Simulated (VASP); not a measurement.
# ScAl2 (P1) in VASP: single point with PBEsol

Aim: the single point of ScAl2 with PBEsol.

All numbers are computed with VASP 6.6.1; they aren't measurements. Logs are shortened: lines on timing, memory, paths and dates and some standing lists are left out, and cuts for length are marked.

## 1. The cell of the first run

The typed cell holds 6 atoms: a = 5.287 Å, b = 5.322 Å, c = 5.314 Å, α = 60.73°, β = 61.00°, γ = 60.78°.

## 2. Single point, PBEsol (atoms moved at random and the cell strained at random)

File INCAR:

```
SYSTEM = ScAl2
ALGO     = Fast           ! electronic algorithm
EDIFF    = 1E-7           ! SCF threshold, eV
ENCUT    = 520            ! plane-wave cutoff, eV
GGA      = PS             ! functional
ISIF     = 2              ! what is computed and relaxed
ISMEAR   = 0              ! smearing method
LASPH    = .True.         ! aspherical terms in the spheres
LCHARG   = .True.         ! write CHGCAR
LELF     = .True.         ! ELF
LREAL    = .False.        ! projectors in reciprocal space
LVHAR    = .True.       
LWAVE    = .False.        ! write WAVECAR
NBANDS   = 26             ! bands
NELM     = 100            ! most SCF steps
PREC     = Accurate       ! precision mode
SIGMA    = 0.1            ! smearing width, eV
```

File KPOINTS:

```
k-points
0
Gamma
  6 6 6
  0 0 0
```

File POSCAR:

```
ScAl2
1.0
   -0.0394514353      3.7305314630      3.7455902361
    3.7689344287     -0.0506590213      3.7567978222
    3.7709858887      3.7437905091     -0.0527104813
Sc Al
2 4
Direct
    0.5227941618      0.4986130679      0.4881348473
    0.7298280312      0.7588573922      0.7540102219
    0.1031493139      0.1186973092      0.1398684433
    0.6292448432      0.1420895101      0.0902557737
    0.1282378531      0.5969920162      0.1350130824
    0.1444938371      0.1635542221      0.6380465752
```

Potentials or basis: VASP PAW PBE potentials, release 64 (Sc_sv, Al).

Launch:

```sh
cat potpaw_PBE.64/Sc_sv/POTCAR potpaw_PBE.64/Al/POTCAR > POTCAR
mpirun -np 1 vasp_std > vasp.out
```

OUTCAR:

```text
SYSTEM = ScAl2
   EDIFF = 1E-7
   ENCUT = 520
   GGA = PS
   ISIF = 2
   ISMEAR = 0
   LASPH = .True.
   LREAL = .False.
   NELM = 100
   PREC = Accurate

 ion  position               nearest neighbor table
   1  0.523  0.499  0.488-   6 2.89   5 2.98   4 2.99   3 3.00   5 3.15   2 3.16   6 3.17   3 3.18
                             4 3.18   4 3.19   5 3.19   2 3.22   2 3.25   3 3.33   6 3.39
   2  0.730  0.759  0.754-   6 2.94   6 3.01   4 3.04   4 3.05   3 3.09   5 3.11   3 3.15   5 3.15
                             1 3.16   3 3.20   5 3.21   1 3.22   1 3.25   4 3.26
   3  0.103  0.119  0.140-   6 2.47   4 2.58   5 2.60   4 2.72   5 2.73   6 2.89   1 3.00   2 3.09
                             2 3.15   1 3.18   2 3.20   1 3.33
   4  0.629  0.142  0.090-   5 2.57   3 2.58   6 2.63   3 2.72   6 2.80   5 2.81   1 2.99   2 3.04
                             2 3.05   1 3.18   1 3.19   2 3.26
   5  0.128  0.597  0.135-   6 2.54   4 2.57   3 2.60   3 2.73   4 2.81   6 2.88   1 2.98   2 3.11
                             1 3.15   2 3.15   1 3.19   2 3.21
   6  0.144  0.164  0.638-   3 2.47   5 2.54   4 2.63   4 2.80   5 2.88   3 2.89   1 2.89   2 2.94
                             2 3.01   1 3.17   1 3.39

  LATTYP: Found a triclinic cell.
 ALAT       =     9.2724111033
 B/A-ratio  =     0.5798730258
 C/A-ratio  =     0.8174333051
 COS(alpha) =     0.0007788698
 COS(beta)  =     0.4051682842
 COS(gamma) =     0.8689883493

  Lattice vectors:

 A1 = (  -3.7730373487,  -7.5382400395,   3.8622187848)
 A2 = (  -0.0020514600,  -3.7944495304,   3.8095083035)
 A3 = (  -7.5793717527,   0.0373999752,   0.0415028952)

Analysis of symmetry for initial positions (statically):
=====================================================================
 Subroutine PRICEL returns:
 Original cell was already a primitive cell.

 Routine SETGRP: Setting up the symmetry group for a
 triclinic supercell.

 Subroutine GETGRP returns: Found  1 space group operations
 (whereof  1 operations were pure point group operations)
 out of a pool of  2 trial point group operations.

The static configuration has the point symmetry C_1 .

Analysis of symmetry for dynamics (positions and initial velocities):
=====================================================================
 Subroutine PRICEL returns:
 Original cell was already a primitive cell.

 Routine SETGRP: Setting up the symmetry group for a
 triclinic supercell.

 Subroutine GETGRP returns: Found  1 space group operations
 (whereof  1 operations were pure point group operations)
 out of a pool of  2 trial point group operations.

The dynamic configuration has the point symmetry C_1 .

 Subroutine INISYM returns: Found  1 space group operations
 (whereof  1 operations are pure point group operations),
 and found     1 'primitive' translations

----------------------------------------------------------------------------------------

                                     Primitive cell

  volume of cell :     107.7119

  direct lattice vectors                    reciprocal lattice vectors
    -0.039451435  3.730531463  3.745590236    -0.130551922  0.133369626  0.132772119
     3.768934429 -0.050659021  3.756797822     0.132012759 -0.131113556  0.131976887
     3.770985889  3.743790509 -0.052710481     0.131875886  0.132437520 -0.130516050

  length of vectors
     5.286574281  5.321744351  5.314045572     0.229040820  0.228114077  0.227959175

  position of ions in fractional coordinates (direct lattice)
     0.522794162  0.498613068  0.488134847
     0.729828031  0.758857392  0.754010222
     0.103149314  0.118697309  0.139868443
     0.629244843  0.142089510  0.090255774
     0.128237853  0.596992016  0.135013082
     0.144493837  0.163554222  0.638046575

  ion indices of the primitive-cell ions
   primitive index   ion index
                 1           1
                 2           2
                 3           3
                 4           4
                 5           5
                 6           6

----------------------------------------------------------------------------------------

 KPOINTS: k-points

Automatic generation of k-mesh.
 Grid dimensions read from file:
 generate k-points for:    6    6    6

 Generating k-lattice:

  Cartesian coordinates                     Fractional coordinates (reciprocal lattice)
    -0.021758654  0.022228271  0.022128687     0.166666667 -0.000000000 -0.000000000
     0.022002127 -0.021852259  0.021996148     0.000000000  0.166666667 -0.000000000
     0.021979314  0.022072920 -0.021752675     0.000000000 -0.000000000  0.166666667

  Length of vectors
     0.038173470  0.038019013  0.037993196

  Shift w.r.t. Gamma in fractional coordinates (k-lattice)
     0.000000000  0.000000000  0.000000000

 Subroutine IBZKPT returns following result:
 ===========================================

 Found    112 irreducible k-points:

 Following reciprocal coordinates:
            Coordinates               Weight
  0.000000  0.000000  0.000000      1.000000
  0.166667 -0.000000 -0.000000      2.000000
  0.333333  0.000000 -0.000000      2.000000
  0.500000  0.000000 -0.000000      1.000000
 -0.000000  0.166667  0.000000      2.000000
  0.166667  0.166667  0.000000      2.000000
[... 16 lines left out ...]
  0.333333 -0.000000  0.166667      2.000000
  0.500000  0.000000  0.166667      2.000000
 [... further k-points ...]
   k-points           NKPTS =    112   k-points in BZ     NKDIM =    112   number of bands    NBANDS=     26
   number of dos      NEDOS =    301   number of ions     NIONS =      6
   total plane-waves  NPLWV =  64000
   dimension x,y,z NGX =    40 NGY =   40 NGZ =   40
   dimension x,y,z NGXF=    80 NGYF=   80 NGZF=   80
   ions per type =               2   4
   NGX,Y,Z   is equivalent  to a cutoff of  12.58, 12.50, 12.51 a.u.
   NGXF,Y,Z  is equivalent  to a cutoff of  25.16, 24.99, 25.03 a.u.
 SYSTEM =  ScAl2
   PREC   = accura    normal or accurate (medium, high low for compatibility)
   ISTART =      0    job   : 0-new  1-cont  2-samecut
   ICHARG =      2    charge: 1-file 2-atom 10-const
   ISPIN  =      1    spin polarized calculation?
   LNONCOLLINEAR =      F non collinear calculations
   LSORBIT =      F    spin-orbit coupling
   LASPH  =      T    aspherical Exc in radial PAW
   ENCUT  =  520.0 eV  38.22 Ry    6.18 a.u.   9.83  9.89  9.88*2*pi/ulx,y,z
   NELM   =    100;   NELMIN=  2; NELMDL= -5     # of ELM steps
   EDIFF  = 0.1E-06   stopping-criterion for ELM
   LREAL  =      F    real-space projection
   EDIFFG = 0.1E-05   stopping-criterion for IOM
   NSW    =      0    number of steps for IOM
   IBRION =     -1    ionic relax: 0-MD 1-quasi-New 2-CG
   NFREE  =      0    steps in history (QN), initial steepest desc. (CG)
   ISIF   =      2    stress and relaxation
   ISYM   =      2    0-nonsym 1-usesym 2-fastsym
   POTIM  = 0.5000    time-step for ionic-motion
   TEBEG  =    0.0;   TEEND  =   0.0 temperature during run
   PSTRESS=    0.0 pullay stress
   NELECT =      34.0000    total number of electrons
   NUPDOWN=      -1.0000    fix difference up-down
   EMIN   =  10.00;   EMAX   =-10.00  energy-range for DOS
   EFERMI =   0.00;   METHOD = LEGACY
   ISMEAR =     0;   SIGMA  =   0.10  broadening in eV -4-tet -1-fermi 0-gaus
   EFERMI_NEDOS =   21; number of points for ismear=-14 and -15
   IALGO  =     68    algorithm
   IMIX   =      4    mixing-type and parameters
     AMIX     =   0.40;   BMIX     =  1.00
     AMIX_MAG =   1.60;   BMIX_MAG =  1.00
  volume/ion in A,a.u.               =      17.95       121.15
  Fermi-wavevector in a.u.,A,eV,Ry     =   1.114671  2.106422 16.905114  1.242491
  Thomas-Fermi vector in A             =   2.251268
   LORBIT       =      0    0 simple, 1 ext, 2 COOP (PROOUT), +10 PAW based schemes
   GGA     = PS    functional components
   LHFCALC =     F    Hartree Fock is set to
   AEXX    =    0.0000 exact exchange contribution
   IVDW    =     0    specifies the selected vdW correction
   LEPSILON=     F    determine dielectric tensor
   LRPA    =     F    only Hartree local field effects (RPA)
 non-spin polarized calculation
 RMM-DIIS sequential band-by-band and
 Gauss-broadening in eV      SIGMA  =   0.10
  energy-cutoff  :      520.00
  volume of cell :      107.71
 maximum number of plane-waves:      2921
   NGX = 19   NGY = 19   NGZ = 19

 number of electron      33.9999999 magnetization

 Free energy of the ion-electron system (eV)
  ---------------------------------------------------
  ext. energy  EPLUGINS =         0.00000000
  ---------------------------------------------------
  free energy    TOTEN  =       -32.03710462 eV

  energy without entropy =      -32.02033913  energy(sigma->0) =      -32.02872188

 E-fermi :   6.4175     XC(G=0): -10.4014

 val. band max:        6.4145960814   @ k =   0.5000   0.0000   0.1667
 cond. band min:       6.4203044497   @ k =   0.3333  -0.0000   0.1667
 fundamental gap:      0.0057083684
 Fermi energy:         6.4175382769

 k-point     1 :       0.0000    0.0000    0.0000
  band No.  band energies     occupation
      1     -42.6593      2.00000
      2     -42.6146      2.00000
      3     -21.4693      2.00000
      4     -21.4500      2.00000
      5     -21.4037      2.00000
      6     -21.3522      2.00000
[... 18 lines left out ...]
     25       9.7574      0.00000
     26       9.8451      0.00000

 k-point     2 :       0.1667   -0.0000   -0.0000
  band No.  band energies     occupation
      1     -42.6583      2.00000
      2     -42.6157      2.00000
      3     -21.4713      2.00000
      4     -21.4518      2.00000
      5     -21.4073      2.00000
      6     -21.3501      2.00000
[... 18 lines left out ...]
     25       9.4652      0.00000
[... 608 lines left out ...]
     25       9.3152      0.00000
     26       9.6764      0.00000

 k-point    24 :       0.5000    0.0000    0.1667
  band No.  band energies     occupation
      1     -42.6526      2.00000
      2     -42.6213      2.00000
      3     -21.4791      2.00000
      4     -21.4592      2.00000
      5     -21.4088      2.00000
      6     -21.3530      2.00000
[... 18 lines left out ...]
     25       9.5759      0.00000
     26       9.6546      0.00000

 [... further k-points ...]

------------------------ aborting loop because EDIFF is reached ----------------------------------------

  FORCE on cell =-STRESS in cart. coord.  units (eV):
  Direction    XX          YY          ZZ          XY          YZ          ZX
  --------------------------------------------------------------------------------------
  -------------------------------------------------------------------------------------
  Total        0.1231532      1.2350347      0.4023902      0.8759164      0.5534971      0.4109853
  in kB        1.8318618     18.3707174      5.9854162     13.0289551      8.2330795      6.1132656
  external PRESSURE =       8.7293318 kB  Pullay stress =       0.0000000 kB

 VOLUME and BASIS-vectors are now :
 -----------------------------------------------------------------------------
  energy-cutoff  :      520.00
  volume of cell :      107.71
      direct lattice vectors                 reciprocal lattice vectors
    -0.039451435  3.730531463  3.745590236    -0.130551922  0.133369626  0.132772119
     3.768934429 -0.050659021  3.756797822     0.132012759 -0.131113556  0.131976887
     3.770985889  3.743790509 -0.052710481     0.131875886  0.132437520 -0.130516050

 POSITION                                       TOTAL-FORCE (eV/Angst)
 -----------------------------------------------------------------------------------
      3.69936      3.75252      3.80563         0.372277     -0.311566     -0.179426
      5.67465      5.50706      5.54477        -0.171138      0.400435      0.363137
      0.97073      0.90243      0.82490         0.441737      1.168368      0.196042
      0.85105      2.67812      2.88594         0.009566      0.416751     -0.676677
      2.75410      0.95361      2.71599         0.733742     -1.002444      1.004810
      3.01679      2.91947      1.12202        -1.386185     -0.671545     -0.707885
 -----------------------------------------------------------------------------------
    total drift:                               -0.000169      0.000378     -0.000519

  FREE ENERGIE OF THE ION-ELECTRON SYSTEM (eV)
  ---------------------------------------------------
  free  energy   TOTEN  =       -32.0371046218 eV

  energy  without entropy=      -32.0203391325  energy(sigma->0) =      -32.02872188
```

Run time: 3.6 min. Hardware: 1 thread of Intel Xeon Platinum 8559C (Emerald Rapids), shared host; peak memory 0.42 GiB.

Results:

- Free energy: -32.0371 eV
- Pressure: 0.9 GPa
- Largest force: 1.695 eV/Å
- Band gap on the k mesh: zero (bands 17 and 18 overlap by 2.17 eV)

Forces on the atoms (eV/Å):
```
Sc   0.372 -0.312 -0.179
Sc  -0.171  0.400  0.363
Al   0.442  1.168  0.196
Al   0.010  0.417 -0.677
Al   0.734 -1.002  1.005
Al  -1.386 -0.672 -0.708
```

Caveat: the cell differs from its parent crystal (atoms moved at random and the cell strained at random); the PAW data sets were made with another functional, which shifts forces and pressure a little.
